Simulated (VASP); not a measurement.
# Sb (P6_3/mmc) in VASP: single point with LDA

Aim: the single point of Sb with LDA.

Program: VASP 6.6.1. These are calculated values, not measurements. Logs are shortened: lines on timing, memory, paths and dates and some standing lists are left out, and cuts for length are marked.

### 1 The cell of the first run

It takes space group P6_3/mmc (No. 194, hexagonal). The conventional cell has a = 3.355 Å, b = 3.355 Å, c = 5.470 Å, α = 90.00°, β = 90.00°, γ = 120.00°. Sb (site symmetry -6m2) has 12 Sb at 3.35 Å within 4.4 Å.

This isn't the form of Sb at room conditions, which is rhombohedral.

### 2 Single point, LDA

Input file INCAR:

```
PREC     = Accurate       # precision mode
ENCUT    = 520            # plane-wave cutoff, eV
EDIFF    = 1E-7           # SCF threshold, eV
ISMEAR   = 0              # smearing method
SIGMA    = 0.02           # smearing width, eV
LREAL    = Auto         
LASPH    = True           # aspherical terms in the spheres
NELM     = 100            # most SCF steps
ALGO     = Normal         # electronic algorithm
ISIF     = 2              # what is computed and relaxed
LWAVE    = False          # write WAVECAR
LCHARG   = False          # write CHGCAR
GGA      = CA             # functional
NBANDS   = 168            # bands
LUSENCCL = False
```

Input file KPOINTS:

```
Automatic mesh
0
Gamma
  3 3 2
```

Input file POSCAR:

```
Sb
1.0
   10.0635972558      0.0000000000      0.0000000000
   -5.0317986279      8.7153308769      0.0000000000
    0.0000000000      0.0000000000     16.4104819500
Sb
54
Direct
    0.2222222222      0.1111111111      0.2500000000
    0.2222222222      0.1111111111      0.5833333333
    0.2222222222      0.1111111111      0.9166666667
    0.2222222222      0.4444444444      0.2500000000
    0.2222222222      0.4444444444      0.5833333333
    0.2222222222      0.4444444444      0.9166666667
    0.2222222222      0.7777777778      0.2500000000
    0.2222222222      0.7777777778      0.5833333333
    0.2222222222      0.7777777778      0.9166666667
    0.5555555556      0.1111111111      0.2500000000
    0.5555555556      0.1111111111      0.5833333333
    0.5555555556      0.1111111111      0.9166666667
    0.5555555556      0.4444444444      0.2500000000
    0.5555555556      0.4444444444      0.5833333333
    0.5555555556      0.4444444444      0.9166666667
    0.5555555556      0.7777777778      0.2500000000
    0.5555555556      0.7777777778      0.5833333333
    0.5555555556      0.7777777778      0.9166666667
    0.8888888889      0.1111111111      0.2500000000
    0.8888888889      0.1111111111      0.5833333333
    0.8888888889      0.1111111111      0.9166666667
    0.8888888889      0.4444444444      0.2500000000
    0.8888888889      0.4444444444      0.5833333333
    0.8888888889      0.4444444444      0.9166666667
    0.8888888889      0.7777777778      0.2500000000
    0.8888888889      0.7777777778      0.5833333333
    0.8888888889      0.7777777778      0.9166666667
    0.1111111111      0.2222222222      0.0833333333
    0.1111111111      0.2222222222      0.4166666667
    0.1111111111      0.2222222222      0.7500000000
    0.1111111111      0.5555555556      0.0833333333
    0.1111111111      0.5555555556      0.4166666667
    0.1111111111      0.5555555556      0.7500000000
    0.1111111111      0.8888888889      0.0833333333
    0.1111111111      0.8888888889      0.4166666667
    0.1111111111      0.8888888889      0.7500000000
    0.4444444444      0.2222222222      0.0833333333
    0.4444444444      0.2222222222      0.4166666667
    0.4444444444      0.2222222222      0.7500000000
    0.4444444444      0.5555555556      0.0833333333
    0.4444444444      0.5555555556      0.4166666667
    0.4444444444      0.5555555556      0.7500000000
    0.4444444444      0.8888888889      0.0833333333
    0.4444444444      0.8888888889      0.4166666667
    0.4444444444      0.8888888889      0.7500000000
    0.7777777778      0.2222222222      0.0833333333
    0.7777777778      0.2222222222      0.4166666667
    0.7777777778      0.2222222222      0.7500000000
    0.7777777778      0.5555555556      0.0833333333
    0.7777777778      0.5555555556      0.4166666667
    0.7777777778      0.5555555556      0.7500000000
    0.7777777778      0.8888888889      0.0833333333
    0.7777777778      0.8888888889      0.4166666667
    0.7777777778      0.8888888889      0.7500000000
```

Potentials or basis: VASP PAW LDA potentials, release 64 (Sb).

Started as:

```
cat potpaw_LDA.64/Sb/POTCAR > POTCAR
mpirun -np 1 vasp_std > vasp.out
```

OUTCAR:

```text
PREC = Accurate
   ENCUT = 520
   EDIFF = 1E-7
   ISMEAR = 0
   LREAL = Auto
   LASPH = True
   NELM = 100
   ISIF = 2
   GGA = CA

 ion  position               nearest neighbor table
   1  0.222  0.111  0.250-  34 3.35  35 3.35  37 3.35  38 3.35  28 3.35  29 3.35   4 3.35   7 3.35
                            25 3.35  19 3.35  13 3.35  10 3.35
   2  0.222  0.111  0.583-  35 3.35  38 3.35  29 3.35  36 3.35  39 3.35  30 3.35   5 3.35   8 3.35
                            26 3.35  20 3.35  14 3.35  11 3.35
   3  0.222  0.111  0.917-  34 3.35  37 3.35  28 3.35  36 3.35  39 3.35  30 3.35   6 3.35   9 3.35
                            27 3.35  21 3.35  15 3.35  12 3.35
   4  0.222  0.444  0.250-  28 3.35  29 3.35  40 3.35  41 3.35  31 3.35  32 3.35   1 3.35  19 3.35
                            22 3.35   7 3.35  16 3.35  13 3.35
   5  0.222  0.444  0.583-  29 3.35  41 3.35  32 3.35  30 3.35  42 3.35  33 3.35   2 3.35  20 3.35
                            23 3.35   8 3.35  17 3.35  14 3.35
   6  0.222  0.444  0.917-  28 3.35  40 3.35  31 3.35  30 3.35  42 3.35  33 3.35   3 3.35  21 3.35
                            24 3.35   9 3.35  18 3.35  15 3.35
   7  0.222  0.778  0.250-  31 3.35  32 3.35  43 3.35  44 3.35  34 3.35  35 3.35   1 3.35  25 3.35
                            22 3.35  10 3.35   4 3.35  16 3.35
   8  0.222  0.778  0.583-  32 3.35  44 3.35  35 3.35  33 3.35  45 3.35  36 3.35   2 3.35  26 3.35
                            23 3.35  11 3.35   5 3.35  17 3.35
   9  0.222  0.778  0.917-  31 3.35  43 3.35  34 3.35  33 3.35  45 3.35  36 3.35   3 3.35  27 3.35
[... 98 lines left out ...]
 A1 = (  10.0635972558,   0.0000000000,   0.0000000000)
 A2 = (  -5.0317986279,   8.7153308769,   0.0000000000)
 A3 = (   0.0000000000,   0.0000000000,  16.4104819500)

Analysis of symmetry for initial positions (statically):
=====================================================================
 Subroutine PRICEL returns following result:

  LATTYP: Found a hexagonal cell.
 ALAT       =     3.3545324183
 C/A-ratio  =     1.6306775339

  Lattice vectors:

 A1 = (   3.3545324183,   0.0000000000,   0.0000000000)
 A2 = (  -1.6772662091,   2.9051102920,   0.0000000000)
 A3 = (   0.0000000000,   0.0000000000,   5.4701606511)

  27 primitive cells build up your supercell.

 Routine SETGRP: Setting up the symmetry group for a
 hexagonal supercell.

 Subroutine GETGRP returns: Found 24 space group operations
 (whereof 12 operations were pure point group operations)
 out of a pool of 24 trial point group operations.

The static configuration has the point symmetry D_3d.
 The point group associated with its full space group is D_6h.

Analysis of symmetry for dynamics (positions and initial velocities):
=====================================================================
 Subroutine PRICEL returns following result:

  LATTYP: Found a hexagonal cell.
 ALAT       =     3.3545324183
 C/A-ratio  =     1.6306775339

  Lattice vectors:

 A1 = (   3.3545324183,   0.0000000000,   0.0000000000)
 A2 = (  -1.6772662091,   2.9051102920,   0.0000000000)
 A3 = (   0.0000000000,   0.0000000000,   5.4701606511)

  27 primitive cells build up your supercell.

 Routine SETGRP: Setting up the symmetry group for a
 hexagonal supercell.

 Subroutine GETGRP returns: Found 24 space group operations
 (whereof 12 operations were pure point group operations)
 out of a pool of 24 trial point group operations.

The dynamic configuration has the point symmetry D_3d.
 The point group associated with its full space group is D_6h.

 Subroutine INISYM returns: Found 24 space group operations
 (whereof 12 operations are pure point group operations),
 and found    27 'primitive' translations

----------------------------------------------------------------------------------------

                                     Primitive cell

  volume of cell :      53.3083

  direct lattice vectors                    reciprocal lattice vectors
     3.354532418  0.000000000  0.000000000     0.298104140  0.172110505 -0.000000000
[... 23 lines left out ...]
 Generating k-lattice:

  Cartesian coordinates                     Fractional coordinates (reciprocal lattice)
     0.033122682  0.019123389 -0.000000000     0.333333333 -0.000000000  0.000000000
     0.000000000  0.038246779  0.000000000     0.000000000  0.333333333  0.000000000
     0.000000000 -0.000000000  0.030468331     0.000000000  0.000000000  0.500000000

  Length of vectors
     0.038246779  0.038246779  0.030468331

  Shift w.r.t. Gamma in fractional coordinates (k-lattice)
     0.000000000  0.000000000  0.000000000

 Subroutine IBZKPT returns following result:
 ===========================================

 Found      6 irreducible k-points:

 Following reciprocal coordinates:
            Coordinates               Weight
  0.000000  0.000000  0.000000      1.000000
  0.333333  0.000000  0.000000      6.000000
  0.333333  0.333333  0.000000      2.000000
  0.000000  0.000000  0.500000      1.000000
  0.333333  0.000000  0.500000      6.000000
  0.333333  0.333333  0.500000      2.000000
   k-points           NKPTS =      6   k-points in BZ     NKDIM =      6   number of bands    NBANDS=    168
   number of dos      NEDOS =    301   number of ions     NIONS =     54
   total plane-waves  NPLWV = 806400
   dimension x,y,z NGX =    80 NGY =   80 NGZ =  126
   dimension x,y,z NGXF=   160 NGYF=  160 NGZF=  252
   ions per type =              54
   NGX,Y,Z   is equivalent  to a cutoff of  13.22, 13.22, 12.76 a.u.
   NGXF,Y,Z  is equivalent  to a cutoff of  26.43, 26.43, 25.53 a.u.
 SYSTEM =  unknown system
   PREC   = accura    normal or accurate (medium, high low for compatibility)
   ISTART =      0    job   : 0-new  1-cont  2-samecut
   ICHARG =      2    charge: 1-file 2-atom 10-const
   ISPIN  =      1    spin polarized calculation?
   LNONCOLLINEAR =      F non collinear calculations
   LSORBIT =      F    spin-orbit coupling
   LASPH  =      T    aspherical Exc in radial PAW
   ENCUT  =  520.0 eV  38.22 Ry    6.18 a.u.  18.71 18.71 30.51*2*pi/ulx,y,z
   NELM   =    100;   NELMIN=  2; NELMDL= -5     # of ELM steps
   EDIFF  = 0.1E-06   stopping-criterion for ELM
   LREAL  =      T    real-space projection
   EDIFFG = 0.1E-05   stopping-criterion for IOM
   NSW    =      0    number of steps for IOM
   IBRION =     -1    ionic relax: 0-MD 1-quasi-New 2-CG
   NFREE  =      0    steps in history (QN), initial steepest desc. (CG)
   ISIF   =      2    stress and relaxation
   ISYM   =      2    0-nonsym 1-usesym 2-fastsym
   POTIM  = 0.5000    time-step for ionic-motion
   TEBEG  =    0.0;   TEEND  =   0.0 temperature during run
   PSTRESS=    0.0 pullay stress
   NELECT =     270.0000    total number of electrons
   NUPDOWN=      -1.0000    fix difference up-down
   EMIN   =  10.00;   EMAX   =-10.00  energy-range for DOS
   EFERMI =   0.00;   METHOD = LEGACY
   ISMEAR =     0;   SIGMA  =   0.02  broadening in eV -4-tet -1-fermi 0-gaus
   EFERMI_NEDOS =   21; number of points for ismear=-14 and -15
   IALGO  =     38    algorithm
   IMIX   =      4    mixing-type and parameters
     AMIX     =   0.40;   BMIX     =  1.00
     AMIX_MAG =   1.60;   BMIX_MAG =  1.00
  volume/ion in A,a.u.               =      26.65       179.87
  Fermi-wavevector in a.u.,A,eV,Ry     =   0.937152  1.770960 11.949364  0.878253
  Thomas-Fermi vector in A             =   2.064234
   LORBIT       =      0    0 simple, 1 ext, 2 COOP (PROOUT), +10 PAW based schemes
   GGA     = CA    functional components
   LHFCALC =     F    Hartree Fock is set to
   AEXX    =    0.0000 exact exchange contribution
   IVDW    =     0    specifies the selected vdW correction
   LEPSILON=     F    determine dielectric tensor
   LRPA    =     F    only Hartree local field effects (RPA)
 non-spin polarized calculation
 Gauss-broadening in eV      SIGMA  =   0.02
  energy-cutoff  :      520.00
  volume of cell :     1439.32
 maximum number of plane-waves:     38846
 NGX is ok and might be reduce to    80

 number of electron     269.9999999 magnetization

 Free energy of the ion-electron system (eV)
  ---------------------------------------------------
  ext. energy  EPLUGINS =         0.00000000
  ---------------------------------------------------
  free energy    TOTEN  =      -247.22093900 eV

  energy without entropy =     -247.21502100  energy(sigma->0) =     -247.21798000

 E-fermi :   8.6010     XC(G=0): -10.4153

 val. band max:        8.5752473975   @ k =   0.3333   0.0000   0.0000
 cond. band min:       8.6232912538   @ k =   0.3333   0.0000   0.5000
 fundamental gap:      0.0480438563
 Fermi energy:         8.6010175446

 k-point     1 :       0.0000    0.0000    0.0000
  band No.  band energies     occupation
      1      -4.4799      2.00000
      2      -3.9268      2.00000
      3      -3.9268      2.00000
      4      -2.5626      2.00000
      5      -2.5626      2.00000
      6      -2.5626      2.00000
[... 889 lines left out ...]
    146       9.1634      0.00000
    147       9.1634      0.00000
 [bands above 147 left out]

------------------------ aborting loop because EDIFF is reached ----------------------------------------

  FORCE on cell =-STRESS in cart. coord.  units (eV):
  Direction    XX          YY          ZZ          XY          YZ          ZX
  --------------------------------------------------------------------------------------
  -------------------------------------------------------------------------------------
  Total      -22.9294032    -22.9294032    -18.4468077      0.0000000      0.0000000      0.0000000
  in kB      -25.5237728    -25.5237728    -20.5339897      0.0000000      0.0000000      0.0000000
  external PRESSURE =     -23.8605118 kB  Pullay stress =       0.0000000 kB

 VOLUME and BASIS-vectors are now :
 -----------------------------------------------------------------------------
  energy-cutoff  :      520.00
  volume of cell :     1439.32
      direct lattice vectors                 reciprocal lattice vectors
    10.063597256  0.000000000  0.000000000     0.099368046  0.057370168 -0.000000000
    -5.031798628  8.715330877  0.000000000     0.000000000  0.114740337  0.000000000
     0.000000000  0.000000000 16.410481950     0.000000000 -0.000000000  0.060936662

 POSITION                                       TOTAL-FORCE (eV/Angst)
 -----------------------------------------------------------------------------------
      1.67727      0.96837      4.10262        -0.000000     -0.000000     -0.000000
      1.67727      0.96837      9.57278         0.000000      0.000000      0.000000
      1.67727      0.96837     15.04294         0.000000     -0.000000     -0.000000
      0.00000      3.87348      4.10262         0.000000     -0.000000     -0.000000
      0.00000      3.87348      9.57278        -0.000000      0.000000      0.000000
      0.00000      3.87348     15.04294        -0.000000      0.000000      0.000000
[... 46 lines left out ...]
      3.35453      7.74696      6.83770         0.000000     -0.000000      0.000000
      3.35453      7.74696     12.30786         0.000000     -0.000000      0.000000
 -----------------------------------------------------------------------------------
    total drift:                               -0.000001      0.000000      0.000000

  FREE ENERGIE OF THE ION-ELECTRON SYSTEM (eV)
  ---------------------------------------------------
  free  energy   TOTEN  =      -247.2209389965 eV

  energy  without entropy=     -247.2150209996  energy(sigma->0) =     -247.21798000
```

It took 60 s on 1 × NVIDIA H100 80GB with 1 thread of Intel Xeon 8481C, shared host; peak memory 2.3 GiB.

Results:

- Free energy: -247.2209 eV
- Pressure: -2.4 GPa
- Band gap on the k mesh: zero (bands 135 and 136 overlap by 0.98 eV)

Levels at points of the mesh, in eV from the Fermi level:
| k point | band 132 | band 133 | band 134 | band 135 | band 136 | band 137 | band 138 | band 139 |
| --- | --- | --- | --- | --- | --- | --- | --- | --- |
| (0.00, 0.00, 0.00) | -0.83 | -0.83 | -0.69 | -0.69 | -0.69 | -0.69 | -0.69 | -0.69 |
| (0.00, 0.00, 0.50) | 0.29 | 0.29 | 0.29 | 0.29 | 0.29 | 0.29 | 0.29 | 0.94 |

Caveat: spin-orbit coupling is left out, which moves the levels of the heavy elements.

The gap in the log of VASP goes by the Fermi energy; the results here count the filled bands.